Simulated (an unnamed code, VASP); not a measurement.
**Two plane-wave programs on BN**

File INCAR:

```
SYSTEM = BN
  PREC = Accurate
  ENCUT = 520
  EDIFF = 1E-6
  ISMEAR = 0
  SIGMA = 0.05
  LREAL = .FALSE.
  LASPH = .TRUE.
  NELM = 60
  ALGO = Normal
  ISIF = 2
  LWAVE = .FALSE.
  LCHARG = .FALSE.
  IBRION = 2
  NSW = 50
  EDIFFG = -0.01
```

File KPOINTS:

```
Automatic mesh
0
G
  12 12 4
  0 0 0
```

POSCAR

```
BN
1.0
    2.6707478959      0.0000000000      0.0000000000
   -1.3353739480      2.1549757989      0.0000000000
    0.0000000000      0.0000000000      5.7807916289
B N
2 2
Direct
    0.3333333333      0.6666666667      0.2500000000
    0.6666666667      0.3333333333      0.7500000000
    0.3333333333      0.6666666667      0.7500000000
    0.6666666667      0.3333333333      0.2500000000
```

Input for the unnamed code:

```yaml
crystal:
  lattice:
    - [2.6707478959, 0.0, 0.0]
    - [-1.335373948, 2.1549757989, 0.0]
    - [0.0, 0.0, 5.7807916289]
  atoms:
    - { symbol: B, position: [0.3333333333, 0.6666666667, 0.25] }
    - { symbol: B, position: [0.6666666667, 0.3333333333, 0.75] }
    - { symbol: "N", position: [0.3333333333, 0.6666666667, 0.75] }
    - { symbol: "N", position: [0.6666666667, 0.3333333333, 0.25] }
basis:
  ecutwfc: 520.0
kpoints:
  mp_grid: { grid: [12, 12, 4] }
hamiltonian:
  xc: lda
  pseudopotentials: { kind: paw, paw: { folder: soft_1 } }
scf:
  occupations: { method: gaussian, width: 0.05 }
output:
  forces: true
  stress: true
  eigenvalues: true
relax:
  adjacent_minimum: "off"
  f_tol: 0.01
  max_steps: 30
```

Change from the starting cell: normal strain along x +0.0733, normal strain along z -0.1100.

Alike in both runs: task relaxation of the atoms; functional LDA; k mesh 12 × 12 × 4; occupations gaussian, width 0.05 eV; no spin polarisation.

```csv
,VASP,unnamed code
version,VASP 6.6.1,unnamed code
potentials or method,"VASP PAW LDA potentials, release 64 (B, N)","scalar-relativistic, plane waves, PAW"
plane-wave cutoff (eV),520,520
valence electrons in the cell,16,16
```

```tsv
	VASP	unnamed code	unnamed code less VASP
gap on the k mesh at the Fermi level, each at its own relaxed structure (eV)	3.47	3.48	+0.008
```

The unnamed code warns that its potentials were made for another functional, while VASP's fit it. LDA's correlation is that of Perdew and Zunger in VASP and of Perdew and Wang (1992) in the unnamed code. The unnamed code's warnings: stress scf threshold loose.

How long it took:

- unnamed code: 9.5 s of wall time on 1 thread of an Intel Xeon 6975P-C (Granite Rapids), started by `dft run input.yaml --threads 1 --pin off --max-ram 2048MiB --backend cpu --events-out ev --progress --plain --runs-dir out`.

Each time is that of a single run on a host shared with other jobs, which can slow it. The unnamed code's time covers its whole relaxation, of 5 steps. The unnamed code was a development build. These times show the scale of the cost.
